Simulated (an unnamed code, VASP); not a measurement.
# One calculation of K, two programs

```
K
1.0
    -2.52419    2.52419    2.52419
     2.52419   -2.52419    2.52419
     2.52419    2.52419   -2.52419
K
1
Direct
  0.00000 0.00000 0.00000
```

Alike in both runs: task single point; functional LDA; k mesh 9 × 9 × 9; occupations fermi-dirac, width 0.03 eV; no spin polarisation.

|  | VASP | unnamed code |
| --- | --- | --- |
| version | VASP 6.6.1 | unnamed code |
| potentials or method | VASP PAW LDA potentials, release 64 (K_sv), cutoff 520 eV | plane waves (420 eV) with PAW, scalar-relativistic |
| valence electrons in the cell | 9 | 9 |

```tsv
	VASP	unnamed code	unnamed code less VASP
pressure (GPa)	0.0	0.0	+0.02
```

LDA's correlation is that of Perdew and Zunger in VASP and of Perdew and Wang (1992) in the unnamed code.

How long it took:

- unnamed code: 0.63 s of wall time on 2 threads of an Arm Neoverse V2, started by `dft run input.yaml --threads 2 --pin off --max-ram 5120MiB --backend cpu --events-out ev --progress --plain --runs-dir out`.

Each time is that of a single run on a shared host, so it is rough. A time includes anything else that the run computed. The unnamed code was a development build. These times show the scale of the cost.
